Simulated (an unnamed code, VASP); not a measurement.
# AlN in VASP and in the unnamed code

```xyz
2
Lattice="0.0000 2.0183 2.0183 2.0183 0.0000 2.0183 2.0183 2.0183 0.0000" Properties=species:S:1:pos:R:3 pbc="T T T"
Al    2.0183    2.0183    2.0183
N     0.0000    0.0000    0.0000
```

Change from the starting cell: strained cell.

Alike in both runs: task relaxation of the atoms; functional LDA; k mesh 10 × 10 × 10; occupations gaussian, width 0.02 eV; no spin polarisation.

|  | VASP | unnamed code |
| --- | --- | --- |
| version | VASP 6.6.1 | unnamed code |
| potentials or method | VASP PAW LDA potentials, release 64 (Al, N), cutoff 520 eV | scalar-relativistic, plane waves, PAW |
| valence electrons in the cell | 8 | 8 |

|  | VASP | unnamed code | unnamed code less VASP |
| --- | --- | --- | --- |
| gap on the k mesh at the Fermi level, each at its own relaxed structure (eV) | 4.51 | 4.52 | +0.011 |

LDA's correlation is that of Perdew and Zunger in VASP and of Perdew and Wang (1992) in the unnamed code. The unnamed code's warnings: stress scf threshold loose.

Noted on VASP's run: the relaxation stopped at its first step, so nothing moved.

Run times:

- unnamed code: 0.63 s of wall time on 2 threads of an AMD EPYC 7R43 (Zen 3), started by `dft run input.yaml --threads 2 --pin off --max-ram 6144MiB --backend cpu --events-out ev --progress --plain --runs-dir out`.

Each time is that of a single run on a shared host, so it is rough. The unnamed code's time covers its whole relaxation. The unnamed code was a development build.
